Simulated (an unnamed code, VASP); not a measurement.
LiF: VASP beside the unnamed code

```xyz
2
Lattice="0.0000 2.0039 2.0039 2.0039 0.0000 2.0039 2.0039 2.0039 0.0000" Properties=species:S:1:pos:R:3 pbc="T T T"
Li    0.0000    0.0000    0.0000
F     2.0039    2.0039    2.0039
```

Alike in both runs: task single point; functional PBEsol; k mesh 10 × 10 × 10; occupations gaussian, width 0.02 eV; no spin polarisation.

|  | VASP | unnamed code |
| --- | --- | --- |
| version | VASP 6.6.1 | unnamed code |
| potentials or method | VASP PAW PBE potentials, release 64 (Li_sv, F), cutoff 750 eV | scalar-relativistic, plane waves, PAW |
| valence electrons in the cell | 10 | 10 |

```csv
,VASP,unnamed code,unnamed code less VASP
gap on the k mesh at the Fermi level (eV),9.04,9.05,+0.010
least direct gap on the mesh (eV),9.04,9.05,+0.010
pressure (GPa),-0.4,0.0,+0.39
```

VASP's potentials were made for PBE, not for PBEsol.
